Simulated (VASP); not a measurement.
# Ca3MgS4 (P1) in VASP: further runs

Runs on Ca3MgS4. Level: PBEsol. Tasks: single point, relaxation of volume and atoms at fixed shape.

All numbers are computed with VASP 6.6.1; they aren't measurements. Logs are shortened: lines on timing, memory, paths and dates and some standing lists are left out, and cuts for length are marked.

**1. The cell of the first run**

The typed cell holds 64 atoms: a = 11.048 Å, b = 11.048 Å, c = 11.048 Å, α = 90.00°, β = 90.00°, γ = 90.00°.

**2. Single point, PBEsol**

INCAR reads:

```
PREC = Accurate
ENCUT = 520
EDIFF = 1E-6
ISMEAR = -1
SIGMA = 0.05
LREAL = Auto
LASPH = True
NELM = 80
ALGO = Normal
ISIF = 2
LWAVE = False
LCHARG = False
GGA = PS
NBANDS = 262
LUSENCCL = False
```

KPOINTS reads:

```
Automatic mesh
0
Gamma
  1 1 1
  0.5 0.5 0.5
```

POSCAR reads:

```
Ca3MgS4
1.0
   11.0480537529      0.0000000000      0.0000000000
    0.0000000000     11.0480537529      0.0000000000
    0.0000000000      0.0000000000     11.0480537529
S Ca Mg
32 24 8
Direct
    0.2591330000      0.9925740000      0.0005210000
    0.2602750000      0.0064760000      0.4992320000
    0.2514250000      0.5064880000      0.0075680000
    0.2599030000      0.4923440000      0.4917390000
    0.7403950000      0.9989810000      0.9997230000
    0.7398120000      0.0000790000      0.4996240000
    0.7484980000      0.5000800000      0.0000770000
    0.7406900000      0.4989410000      0.4988960000
    0.0009650000      0.2488810000      0.0069160000
    0.0081670000      0.2492760000      0.4922650000
    0.0075510000      0.7502630000      0.9995160000
    0.0012530000      0.7494370000      0.4994840000
    0.4985390000      0.2415600000      0.9997550000
    0.4915380000      0.2474580000      0.4998580000
    0.4917200000      0.7580700000      0.9913900000
    0.4986410000      0.7517020000      0.5079220000
    0.0007860000      0.0067520000      0.2497130000
    0.0000090000      0.9995300000      0.7494850000
    0.0076620000      0.4918990000      0.2502730000
    0.0005380000      0.4994610000      0.7488380000
    0.4994680000      0.9992370000      0.2513370000
    0.4998340000      0.9915050000      0.7480150000
    0.4926230000      0.4993890000      0.2578350000
    0.4993080000      0.5073010000      0.7411500000
    0.2417060000      0.2575750000      0.2567030000
    0.2496290000      0.2500910000      0.7433740000
    0.2500090000      0.7414030000      0.2428180000
    0.2569160000      0.7487090000      0.7568440000
    0.7578100000      0.2501590000      0.2503040000
    0.7496970000      0.2495620000      0.7491490000
    0.7499780000      0.7488470000      0.2491340000
    0.7429760000      0.7493480000      0.7503180000
    0.0014970000      0.9995240000      0.0006970000
    0.0018820000      0.0015240000      0.4984800000
    0.0023120000      0.4995310000      0.0017700000
    0.0034050000      0.4971990000      0.4974230000
    0.4978010000      0.5023600000      0.9995510000
    0.2499810000      0.2495740000      0.0023310000
    0.2533150000      0.7483560000      0.4998090000
    0.7495300000      0.2484340000      0.0008110000
    0.7477140000      0.2494620000      0.4986500000
    0.7468290000      0.7505890000      0.9986580000
    0.7461970000      0.7495870000      0.5008230000
    0.2517660000      0.0005620000      0.2500070000
    0.2534620000      0.9983020000      0.7498230000
    0.2521230000      0.5003260000      0.7482960000
    0.7483870000      0.0005350000      0.2498040000
    0.7463960000      0.9983480000      0.7495330000
    0.7496840000      0.4984780000      0.2506090000
    0.7475610000      0.5005560000      0.7482920000
    0.0009770000      0.2495240000      0.7482160000
    0.0022390000      0.7480920000      0.2485050000
    0.0014030000      0.7495460000      0.7505130000
    0.4969430000      0.2490290000      0.2521980000
    0.4983510000      0.2477910000      0.7475160000
    0.4978200000      0.7497090000      0.2502780000
    0.4980510000      0.9964850000      0.9974620000
    0.4983390000      0.9992320000      0.5015280000
    0.4972370000      0.4994780000      0.4997230000
    0.2526510000      0.2509080000      0.4964780000
    0.2531590000      0.7495340000      0.9998630000
    0.2505530000      0.4980290000      0.2512410000
    0.0031600000      0.2510980000      0.2515070000
    0.4979350000      0.7518600000      0.7487200000
```

Potentials or basis: VASP PAW PBE potentials, release 64 (S, Ca_sv, Mg).

Started as:

```bash
> cat potpaw_PBE.64/S/POTCAR potpaw_PBE.64/Ca_sv/POTCAR potpaw_PBE.64/Mg/POTCAR > POTCAR
> mpirun -np 1 vasp_std > vasp.out
```

OUTCAR:

```text
PREC = Accurate
   ENCUT = 520
   EDIFF = 1E-6
   ISMEAR = -1
   LREAL = Auto
   LASPH = True
   NELM = 80
   ISIF = 2
   GGA = PS

 ion  position               nearest neighbor table
   1  0.259  0.993  0.001-  57 2.64  61 2.69  44 2.76  45 2.77  38 2.84  33 2.85
   2  0.260  0.006  0.499-  58 2.63  60 2.70  44 2.76  45 2.77  39 2.85  34 2.86
   3  0.251  0.506  0.008-  61 2.69  62 2.69  37 2.72  35 2.75  38 2.84  46 2.87
   4  0.260  0.492  0.492-  59 2.62  62 2.66  60 2.67  39 2.83  36 2.84  46 2.84
   5  0.740  0.999  1.000-  57 2.68  42 2.75  40 2.76  47 2.76  48 2.76  33 2.88
   6  0.740  0.000  0.500-  58 2.67  41 2.76  47 2.76  48 2.76  43 2.77  34 2.90
[... 56 lines left out ...]
  63  0.003  0.251  0.252-  25 2.64  10 2.66  19 2.66  17 2.70   9 2.70  29 2.71
  64  0.498  0.752  0.749-  22 2.65  16 2.66  28 2.66  15 2.68  24 2.70  32 2.71

  LATTYP: Found a simple cubic cell.
 ALAT       =    11.0480537529

  Lattice vectors:

 A1 = (  11.0480537529,   0.0000000000,   0.0000000000)
 A2 = (   0.0000000000,  11.0480537529,   0.0000000000)
 A3 = (   0.0000000000,   0.0000000000,  11.0480537529)

Analysis of symmetry for initial positions (statically):
=====================================================================
 Subroutine PRICEL returns:
 Original cell was already a primitive cell.

 Routine SETGRP: Setting up the symmetry group for a
 simple cubic supercell.

 Subroutine GETGRP returns: Found  1 space group operations
 (whereof  1 operations were pure point group operations)
 out of a pool of 48 trial point group operations.

The static configuration has the point symmetry C_1 .

Analysis of symmetry for dynamics (positions and initial velocities):
=====================================================================
 Subroutine PRICEL returns:
 Original cell was already a primitive cell.

 Routine SETGRP: Setting up the symmetry group for a
 simple cubic supercell.

 Subroutine GETGRP returns: Found  1 space group operations
 (whereof  1 operations were pure point group operations)
 out of a pool of 48 trial point group operations.

The dynamic configuration has the point symmetry C_1 .

 Subroutine INISYM returns: Found  1 space group operations
 (whereof  1 operations are pure point group operations),
 and found     1 'primitive' translations

----------------------------------------------------------------------------------------

                                     Primitive cell

  volume of cell :    1348.5198

  direct lattice vectors                    reciprocal lattice vectors
    11.048053753  0.000000000  0.000000000     0.090513680  0.000000000  0.000000000
     0.000000000 11.048053753  0.000000000     0.000000000  0.090513680  0.000000000
     0.000000000  0.000000000 11.048053753     0.000000000  0.000000000  0.090513680

  length of vectors
    11.048053753 11.048053753 11.048053753     0.090513680  0.090513680  0.090513680

  position of ions in fractional coordinates (direct lattice)
     0.259133000  0.992574000  0.000521000
     0.260275000  0.006476000  0.499232000
     0.251425000  0.506488000  0.007568000
     0.259903000  0.492344000  0.491739000
     0.740395000  0.998981000  0.999723000
     0.739812000  0.000079000  0.499624000
[... 56 lines left out ...]
     0.003160000  0.251098000  0.251507000
     0.497935000  0.751860000  0.748720000

  ion indices of the primitive-cell ions
   primitive index   ion index
                 1           1
                 2           2
                 3           3
                 4           4
                 5           5
                 6           6
[... 56 lines left out ...]
                63          63
                64          64

----------------------------------------------------------------------------------------

 KPOINTS: Automatic mesh

Automatic generation of k-mesh.
 Grid dimensions read from file:
 generate k-points for:    1    1    1

 Generating k-lattice:

  Cartesian coordinates                     Fractional coordinates (reciprocal lattice)
[... 42 lines left out ...]
   TEBEG  =    0.0;   TEEND  =   0.0 temperature during run
   PSTRESS=    0.0 pullay stress
   NELECT =     448.0000    total number of electrons
   NUPDOWN=      -1.0000    fix difference up-down
   EMIN   =  10.00;   EMAX   =-10.00  energy-range for DOS
   EFERMI =   0.00;   METHOD = LEGACY
   ISMEAR =    -1;   SIGMA  =   0.05  broadening in eV -4-tet -1-fermi 0-gaus
   EFERMI_NEDOS =   21; number of points for ismear=-14 and -15
   IALGO  =     38    algorithm
   IMIX   =      4    mixing-type and parameters
     AMIX     =   0.40;   BMIX     =  1.00
     AMIX_MAG =   1.60;   BMIX_MAG =  1.00
  volume/ion in A,a.u.               =      21.07       142.19
  Fermi-wavevector in a.u.,A,eV,Ry     =   1.133831  2.142630 17.491284  1.285573
  Thomas-Fermi vector in A             =   2.270534
   LORBIT       =      0    0 simple, 1 ext, 2 COOP (PROOUT), +10 PAW based schemes
   GGA     = PS    functional components
   LHFCALC =     F    Hartree Fock is set to
   AEXX    =    0.0000 exact exchange contribution
   IVDW    =     0    specifies the selected vdW correction
   LEPSILON=     F    determine dielectric tensor
   LRPA    =     F    only Hartree local field effects (RPA)
 non-spin polarized calculation
  energy-cutoff  :      520.00
  volume of cell :     1348.52
 maximum number of plane-waves:     36120
 NGX is ok and might be reduce to    84

 number of electron     448.0000027 magnetization

 Free energy of the ion-electron system (eV)
  ---------------------------------------------------
  ext. energy  EPLUGINS =         0.00000000
  ---------------------------------------------------
  free energy    TOTEN  =      -333.57525734 eV

  energy without entropy =     -333.57525734  energy(sigma->0) =     -333.57525734

 E-fermi :   4.0028     XC(G=0):  -9.7070

 val. band max:        2.6353230068   @ k =   0.5000   0.5000   0.5000
 cond. band min:       6.4633650854   @ k =   0.5000   0.5000   0.5000
 fundamental gap:      3.8280420786
 Fermi energy:         4.0027684220

 k-point     1 :       0.5000    0.5000    0.5000
  band No.  band energies     occupation
      1     -35.9337      2.00000
      2     -35.8604      2.00000
      3     -35.8519      2.00000
      4     -35.8030      2.00000
      5     -35.7721      2.00000
      6     -35.7660      2.00000
[... 228 lines left out ...]
    235       6.8472      0.00000
    236       6.8823      0.00000
 [bands above 236 left out]

------------------------ aborting loop because EDIFF is reached ----------------------------------------

  FORCE on cell =-STRESS in cart. coord.  units (eV):
  Direction    XX          YY          ZZ          XY          YZ          ZX
  --------------------------------------------------------------------------------------
  -------------------------------------------------------------------------------------
  Total       -0.1296694      1.6575785      1.7546758     -0.0487154      0.0103010     -0.0440847
  in kB       -0.1540602      1.9693701      2.0847315     -0.0578788      0.0122386     -0.0523771
  external PRESSURE =       1.3000138 kB  Pullay stress =       0.0000000 kB

 VOLUME and BASIS-vectors are now :
 -----------------------------------------------------------------------------
  energy-cutoff  :      520.00
  volume of cell :     1348.52
      direct lattice vectors                 reciprocal lattice vectors
    11.048053753  0.000000000  0.000000000     0.090513680  0.000000000  0.000000000
     0.000000000 11.048053753  0.000000000     0.000000000  0.090513680  0.000000000
     0.000000000  0.000000000 11.048053753     0.000000000  0.000000000  0.090513680

 POSITION                                       TOTAL-FORCE (eV/Angst)
 -----------------------------------------------------------------------------------
      2.86292     10.96601      0.00576         0.017272     -0.018392     -0.000436
      2.87553      0.07155      5.51554         0.020938      0.016582     -0.000757
      2.77776      5.59571      0.08361         0.000023      0.016849      0.013723
      2.87142      5.43944      5.43276         0.016904     -0.015442     -0.015924
      8.17992     11.03680     11.04499        -0.016103      0.000686     -0.000607
      8.17348      0.00087      5.51987        -0.017818     -0.000896     -0.001061
[... 56 lines left out ...]
      0.03491      2.77414      2.77866         0.000723     -0.000096      0.000918
      5.50121      8.30659      8.27190        -0.001954     -0.006089     -0.000684
 -----------------------------------------------------------------------------------
    total drift:                                0.000349      0.003257     -0.001047

  FREE ENERGIE OF THE ION-ELECTRON SYSTEM (eV)
  ---------------------------------------------------
  free  energy   TOTEN  =      -333.5752573424 eV

  energy  without entropy=     -333.5752573424  energy(sigma->0) =     -333.57525734
```

Run time: 1.7 min. Hardware: 1 × NVIDIA H100 80GB with 1 thread of AMD EPYC 7R13 (Zen 3), shared host; peak memory 1.9 GiB.

Results:

```yaml
Free_energy: -333.5753 eV
Pressure: 0.1 GPa
Largest_force: 0.028 eV/Å
Band_gap_on_the_k_mesh: 3.83 eV
```

Forces on the atoms (eV/Å):
```
S    0.017 -0.018  0.000
S    0.021  0.017 -0.001
S    0.000  0.017  0.014
S    0.017 -0.015 -0.016
S   -0.016  0.001 -0.001
S   -0.018 -0.001 -0.001
S    0.002 -0.001  0.000
S   -0.017  0.000  0.000
S   -0.002  0.001  0.017
S    0.012 -0.001 -0.017
S    0.019  0.000  0.001
S   -0.001  0.001  0.000
S    0.004 -0.019 -0.001
S   -0.019 -0.002  0.000
S   -0.018  0.016 -0.016
S    0.001  0.003  0.022
S   -0.003  0.016  0.001
S    0.000  0.000  0.001
S    0.013 -0.015  0.000
S   -0.003  0.002  0.001
S    0.002  0.001  0.003
S    0.000 -0.020  0.000
S   -0.018  0.000  0.016
S    0.001  0.017 -0.015
S   -0.017  0.014  0.013
S   -0.001  0.001 -0.016
S   -0.002 -0.013 -0.018
S    0.016 -0.002  0.016
S    0.020 -0.001 -0.002
S    0.002  0.001  0.000
S    0.001  0.001  0.001
S   -0.016  0.000 -0.002
Ca  -0.003  0.000 -0.001
Ca  -0.003 -0.003  0.002
Ca  -0.001  0.001 -0.003
Ca  -0.004  0.003  0.005
Ca   0.002 -0.003  0.000
Ca   0.002  0.001 -0.003
Ca  -0.004  0.003 -0.001
Ca   0.000  0.001 -0.001
Ca   0.001  0.001  0.001
Ca   0.004 -0.001  0.002
Ca   0.004  0.000 -0.001
Ca  -0.003  0.000  0.000
Ca  -0.008  0.004 -0.001
Ca  -0.002 -0.002  0.004
Ca   0.003 -0.001  0.000
Ca   0.006  0.002  0.001
Ca   0.002  0.001 -0.001
Ca   0.002 -0.001  0.002
Ca  -0.003  0.000  0.004
Ca  -0.002  0.001  0.001
Ca  -0.002  0.000  0.000
Ca   0.003 -0.001 -0.004
Ca   0.002  0.000  0.003
Ca   0.002  0.001  0.001
Mg   0.001  0.005  0.000
Mg   0.004  0.001 -0.006
Mg   0.003 -0.002 -0.002
Mg  -0.002 -0.001  0.003
Mg  -0.001  0.001 -0.003
Mg   0.003  0.003 -0.001
Mg   0.001  0.000  0.001
Mg  -0.002 -0.006 -0.001
```

Stress tensor (GPa, compression positive):
```
-0.02 -0.01 -0.01
-0.01  0.20  0.00
-0.01  0.00  0.21
```

Levels at points of the mesh, in eV from the valence-band top:
```csv
k point,band 222,band 223,band 224,band 225,band 226,band 227
"(0.50, 0.50, 0.50)",-0.02,-0.01,0.00,3.83,3.90,3.95
```

Caveat: the k points lie up to 0.57 Å⁻¹ apart; the PAW data sets were made with another functional, which shifts forces and pressure a little; a shifted mesh leaves out Γ, where band edges can lie. A k mesh can miss the band edges.

[end of part 1 of 2]
